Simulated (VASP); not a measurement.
Wanted: the native input for a VASP 6.6.1 run.

```
Task                   : single point
Functional             : r2SCAN
Potentials or basis    : VASP PAW PBE potentials, release 64 (Ga_d, P)
Cutoff                 : 520 eV
k mesh                 : 8 × 8 × 8
Occupations            : fermi-dirac, width 0.02 eV
Spin                   : non-collinear spin, zero start, spin-orbit coupling
Starting moments       : [[0.0, 0.0, 0.0], [0.0, 0.0, 0.0]] μB
Dipole correction      : no
Further INCAR settings : ALGO = Normal; EDIFF = 1e-06; NBANDS = 30
```

GaP:

```
CELL_PARAMETERS angstrom
-0.05116 2.72874 2.72874
2.72874 -0.05116 2.72874
2.72874 2.72874 -0.05116
ATOMIC_POSITIONS crystal
Ga 0.99884 0.99884 0.99884
P 0.25116 0.25116 0.25116
```

This cell differs from its parent crystal: epitaxial 111 strain +2.0%.

These files were run (other wordings do the same):

POSCAR

```
GaP
1.0
   -0.0511634625      2.7287438107      2.7287438107
    2.7287438107     -0.0511634625      2.7287438107
    2.7287438107      2.7287438107     -0.0511634625
Ga P
1 1
Direct
   -0.0011616816     -0.0011616816     -0.0011616816
    0.2511616816      0.2511616816      0.2511616816
```

INCAR.step1

```
SYSTEM = GaP
ALGO = Normal ; EDIFF = 1E-4
ENCUT = 520 ; GGA = PE
GGA_COMPAT = .FALSE. ; ISMEAR = -1
LASPH = .TRUE. ; LCHARG = .FALSE.
LNONCOLLINEAR = .TRUE. ; LREAL = .FALSE.
LSORBIT = .TRUE. ; LWAVE = .TRUE.
MAGMOM = 0 0 0 0 0 0 ; NBANDS = 30
NELM = 150 ; PREC = Accurate
SIGMA = 0.02
```

INCAR.step2

```
SYSTEM = GaP
ALGO = Normal ; EDIFF = 1E-6
ENCUT = 520 ; GGA_COMPAT = .FALSE.
ISIF = 2 ; ISMEAR = -1
ISTART = 1 ; LASPH = .TRUE.
LCHARG = .FALSE. ; LMIXTAU = .TRUE.
LNONCOLLINEAR = .TRUE. ; LORBIT = 11
LORBMOM = .TRUE. ; LREAL = .FALSE.
LSORBIT = .TRUE. ; LWAVE = .FALSE.
MAGMOM = 0 0 0 0 0 0 ; METAGGA = R2SCAN
NBANDS = 30 ; NELM = 150
PREC = Accurate ; SIGMA = 0.02
```

KPOINTS

```
k-points
0
G
  8 8 8
  0 0 0
```

Potentials or basis: VASP PAW PBE potentials, release 64 (Ga_d, P).

The run is started by

```console
$ cat potpaw_PBE.64/Ga_d/POTCAR potpaw_PBE.64/P/POTCAR > POTCAR
$ cp INCAR.step1 INCAR
$ mpirun -np 1 vasp_ncl > vasp.out
$ cp INCAR.step2 INCAR
$ mpirun -np 1 vasp_ncl > vasp.out
```

Results of the run:

| Item | Value |
| --- | --- |
| Pressure | -2.6 GPa |
| Net moment | 0.00 μB per cell |
| Valence electrons inside the program's atomic spheres | Ga 11.65; P 2.53 |

Caveat: the cell differs from its parent crystal (epitaxial 111 strain +2.0%); the PAW data sets were made with another functional, which shifts forces and pressure a little.

Run time: 40 min on 1 thread of Oxide Virtual Turin-like Processor, with other jobs on the host, peak memory 0.43 GiB.
